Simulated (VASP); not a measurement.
Runs of VASP 6.6.1 on HfN. The structure is that of space group Fm-3m (No. 225), or close to it. The cells are those of the table. 

```csv
task,cell,cutoff (eV),gap on the mesh (eV),pressure (GPa)
single point,"a = 3.303 Å, angles 60.0°, 2 atoms",520,none,-24.3
single point,"a = 3.066 Å, angles 60.0°, 2 atoms",520,none,44.4
relaxation of cell and atoms,"relaxed from a = 3.190 Å, angles 60.0°, 2 atoms",600,none,0.1
single point,"a = 3.232 Å, angles 60.0°, 2 atoms",520,none,-10.4
single point,"a = 3.200 Å, angles 60.0°, 2 atoms",520,none,(a)
```

Alike in all rows: level r2SCAN; potentials or basis VASP PAW PBE potentials, release 64 (Hf_pv, N); no spin polarisation; k mesh 16 × 16 × 16; smearing gaussian 0.1 eV.

Problem. Estimate the missing entries.

Solution. (a) -2.7.

Caveats: the PAW data sets were made with another functional, which shifts forces and pressure a little; spin-orbit coupling is left out, which moves the levels of the heavy elements; an odd number of electrons without spin polarisation forces a metal; a magnetic or distorted state may lie lower; the cell stands under tension (at least some runs); the cell stands under pressure (at least some runs).

A k mesh can miss the band edges, and the runs leave out spin-orbit coupling on Hf.

A gap of «none» marks levels without a gap at the run's occupations.

Wall-clock times with 2 atoms in the input: r2SCAN single point (4 runs), 87 s to 3.3 min each; r2SCAN cell relaxation, 4.7 min. They ran on one MPI rank of Intel Xeon 8481C. Launch command: `mpirun -np 1 vasp_std > vasp.out`. The times give a sense of scale, and aren't a controlled comparison. The hosts were shared, so the times are rough.
